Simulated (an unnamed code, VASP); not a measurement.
**One calculation of La4O5, two programs**

```
CELL_PARAMETERS angstrom
3.95246 0.00000 0.00000
-1.97623 3.42293 0.00000
0.00000 0.00000 29.50110
ATOMIC_POSITIONS crystal
O 0.33333 0.66667 0.21059
O 0.00000 0.00000 0.28328
O 0.66667 0.33333 0.35684
O 0.33333 0.66667 0.41781
O 0.00000 0.00000 0.49266
La 0.66667 0.33333 0.23129
La 0.33333 0.66667 0.33444
La 0.66667 0.33333 0.44029
La 0.33333 0.66667 0.54025
```

Alike in both runs: functional PBE; k mesh 12 × 12 × 1; occupations gaussian, width 0.05 eV; no spin polarisation.

The unnamed code relaxed the structure, and its values are those at the end. VASP's run is a single point on that final structure, the one shown.

```csv
,VASP,unnamed code
version,VASP 6.6.1,unnamed code
potentials or method,"VASP PAW PBE potentials, release 64 (O, La)","scalar-relativistic, plane waves, PAW"
plane-wave cutoff (eV),520,420
valence electrons in the cell,74,74
```

VASP gave:

```
gap on the k mesh at the Fermi level (eV) : none
rms of the force components (eV/Å)        : 0.015
```

Problem. Estimate the unnamed code's values.

Solution. gap on the k mesh at the Fermi level (eV): none; rms of the force components (eV/Å): 0.004.

A gap of «none» marks a metal or a gap that the smearing closes. With one functional, cell and mesh, what is left measures potentials, basis and numerics. The unnamed code's warnings: vacuum below fermi, xc potential rough in thin density.

Neither program's run includes spin-orbit coupling.

Run times:

- unnamed code: 147 s of wall time on 4 threads of an AMD EPYC (Zen 3), started by `dft run input.yaml --threads 4 --pin off --max-ram 12288MiB --backend cpu --events-out ev --progress --plain --runs-dir out`.

Each time is that of a single run on a host shared with other jobs, which can slow it. The unnamed code's time covers its whole relaxation, of 3 steps. The unnamed code was a development build. These times show the scale of the cost.
